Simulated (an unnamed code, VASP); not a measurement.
**ZrAl3B3N: VASP beside the unnamed code**

File INCAR:

```
SYSTEM = ZrAl3B3N
PREC     = Accurate       ! precision mode
ENCUT    = 600            ! plane-wave cutoff, eV
EDIFF    = 1E-6           ! SCF threshold, eV
ISMEAR   = 0              ! smearing method
SIGMA    = 0.15           ! smearing width, eV
LREAL    = .FALSE.        ! projectors in reciprocal space
LASPH    = .TRUE.         ! aspherical terms in the spheres
NELM     = 100            ! most SCF steps
ALGO     = Normal         ! electronic algorithm
ISIF     = 3              ! what is computed and relaxed
LWAVE    = .FALSE.        ! write WAVECAR
LCHARG   = .FALSE.        ! write CHGCAR
GGA      = PE             ! functional
IBRION   = 2              ! ionic algorithm
NSW      = 36             ! ionic steps
EDIFFG   = -0.08          ! ionic threshold
```

KPOINTS

```
Automatic mesh
0
G
  3 3 2
  0 0 0
```

The input POSCAR:

```
ZrAl3B3N
1.0
    4.3397065900      0.0000000000      0.0000000000
   -2.1698533000      3.7582961600      0.0000000000
    0.0000000000      0.0000000000      6.6856680100
Zr Al B N
1 3 3 1
Direct
    0.6666666700      0.3333333300      0.5000000000
    0.0000000000      0.0000000000      0.7588622100
    0.0000000000      0.0000000000      0.2411377900
    0.3333333300      0.6666666700      0.0000000000
    0.6666666700      0.3333333300      0.8952451500
    0.6666666700      0.3333333300      0.1047548500
    0.3333333300      0.6666666700      0.5000000000
    0.0000000000      0.0000000000      0.0000000000
```

Input for the unnamed code:

```yaml
crystal:
  lattice:
    - [4.33970659, 0.0, 0.0]
    - [-2.1698533, 3.75829616, 0.0]
    - [0.0, 0.0, 6.68566801]
  atoms:
    - { symbol: Zr, position: [0.66666667, 0.33333333, 0.5] }
    - { symbol: Al, position: [0.0, 0.0, 0.75886221] }
    - { symbol: Al, position: [0.0, 0.0, 0.24113779] }
    - { symbol: Al, position: [0.33333333, 0.66666667, 0.0] }
    - { symbol: B, position: [0.66666667, 0.33333333, 0.89524515] }
    - { symbol: B, position: [0.66666667, 0.33333333, 0.10475485] }
    - { symbol: B, position: [0.33333333, 0.66666667, 0.5] }
    - { symbol: "N", position: [0.0, 0.0, 0.0] }
basis:
  ecutwfc: 420
kpoints:
  mp_grid: { grid: [3, 3, 2] }
hamiltonian:
  xc: pbe
scf:
  occupations: { method: gaussian, width: 0.15 }
  lower_state_search: "off"
output:
  forces: true
  stress: true
  eigenvalues: true
relax:
  adjacent_minimum: "off"
  f_tol: 0.08
  max_steps: 16
  cell: { stress_tol: 0.8 }
```

Alike in both runs: task relaxation of cell and atoms; functional PBE; k mesh 3 × 3 × 2; occupations gaussian, width 0.15 eV; no spin polarisation.

|  | VASP | unnamed code |
| --- | --- | --- |
| version | VASP 6.6.1 | unnamed code |
| potentials or method | VASP PAW PBE potentials, release 64 (Zr_sv, Al, B, N) | scalar-relativistic, plane waves, PAW |
| plane-wave cutoff (eV) | 600 | 420 |
| valence electrons in the cell | 35 | 35 |

|  | VASP | unnamed code | unnamed code less VASP |
| --- | --- | --- | --- |
| gap on the k mesh at the Fermi level, each at its own relaxed structure (eV) | none | none | - |
| relaxed volume (Å³/atom) | 12.24 | 12.30 | +0.058 |
| relaxed length of the cell vector where the two differ most in proportion (Å) | 4.078 | 4.090 | +0.0125 |

A gap of «none» marks a metal or a gap that the smearing closes.

The k mesh is coarse, so the values compare programs but aren't converged.

Cost of the runs:

- unnamed code: 32 s of wall time on 1 thread of an Intel Xeon at 2.5 GHz (Skylake/Cascade Lake), started by `dft run input.yaml --threads 1 --pin off --max-ram 2560MiB --backend cpu --events-out ev --progress --plain --runs-dir out`.

Each run was timed once on a shared host, so it is rough. The unnamed code's time covers its whole relaxation, of 7 steps. The unnamed code was a development build. These times show the scale of the cost.
